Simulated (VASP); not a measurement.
Crystal: Sb.

```xyz
2
Lattice="2.1542 1.2437 3.7580 -2.1542 1.2437 3.7580 0.0000 -2.4875 3.7580" Properties=species:S:1:pos:R:3 pbc="T T T"
Sb    0.0000    0.0000    2.6324
Sb    0.0000    0.0000    8.6416
```

Base run:

```yaml
Program: VASP 6.6.1
Functional: PBEsol
Potentials_or_basis: VASP PAW PBE potentials, release 64 (Sb)
Cutoff: 400 eV
k_mesh: 9 × 9 × 9
Occupations: fermi-dirac, width 0.05 eV
Spin: no spin polarisation
```

Its results: pressure 0.2 GPa; largest force 0.177 eV/Å.

**Question.** After a change of settings the same cell gave: pressure 1.8 GPa; largest force 0.062 eV/Å. Which change was it?
A. functional from PBEsol to r2SCAN; cutoff from 400 eV to 440 eV
B. k mesh from 9 × 9 × 9 to 4 × 4 × 4
C. k mesh from 9 × 9 × 9 to 3 × 3 × 3
D. functional from PBEsol to HSE06; k mesh from 9 × 9 × 9 to 4 × 4 × 4

**Answer.** A.

Caveats: the PAW data sets were made with another functional, which shifts forces and pressure a little.

Cost: 5 timed runs behind this (inputs of 2 atoms) needed 6.4 s to 11 min of wall time each (median 54 s), on one MPI rank of Intel Xeon (Emerald Rapids) or Intel Xeon 8481C. Launch command: `mpirun -np 1 vasp_std > vasp.out`. The hosts were shared with other jobs.
